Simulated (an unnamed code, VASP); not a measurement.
**NbAl3Pb in VASP and in the unnamed code**

```xyz
5
Lattice="2.9938 -3.0299 0.0000 2.9938 3.0299 0.0000 0.0000 0.0000 4.2654" Properties=species:S:1:pos:R:3 pbc="T T T"
Al    0.0000    0.0000    0.0000
Al    1.4969    1.5150    2.1327
Al    1.4969   -1.5150    2.1327
Nb    0.0000    0.0000    2.1327
Pb    2.9938    0.0000    0.0000
```

Alike in both runs: task relaxation of cell and atoms; functional PBE; k mesh 4 × 4 × 4; occupations gaussian, width 0.1 eV; no spin polarisation.

|  | VASP | unnamed code |
| --- | --- | --- |
| version | VASP 6.6.1 | unnamed code |
| potentials or method | VASP PAW PBE potentials, release 64 (Al, Nb_sv, Pb_d), cutoff 600 eV | scalar-relativistic, plane waves, PAW |
| valence electrons in the cell | 36 | 36 |

VASP gave:

- gap on the k mesh at the Fermi level, each at its own relaxed structure (eV): none
- relaxed volume (Å³/atom): 26.09
- relaxed cell length with the largest relative difference (Å): 5.072

**Question.** Which values does the unnamed code return?

**Answer.** gap on the k mesh at the Fermi level, each at its own relaxed structure (eV): none; relaxed volume (Å³/atom): 26.04; relaxed cell length with the largest relative difference (Å): 5.068.

A gap of «none» marks a metal or a gap that the smearing closes.

The k mesh is coarse, so the values compare programs but aren't converged. Spin-orbit coupling is off throughout. Noted on VASP's run: the volume moved by over 15 %.

Cost of the runs:

|  | VASP | unnamed code |
| --- | --- | --- |
| wall time | not given | 25 s |
| run on | 1 core | 1 thread |
| processor | Intel Xeon Platinum 8488C (Sapphire Rapids) | Arm Neoverse V2 |
| launch command | `mpirun -np 1 vasp_std > vasp.out` | `dft run input.yaml --threads 1 --pin off --max-ram 2560MiB --backend cpu --events-out ev --progress --plain --runs-dir out` |

Each run was timed once on a host shared with other jobs, which can slow it. The unnamed code's time covers its whole relaxation, of 9 steps. The unnamed code was a development build.
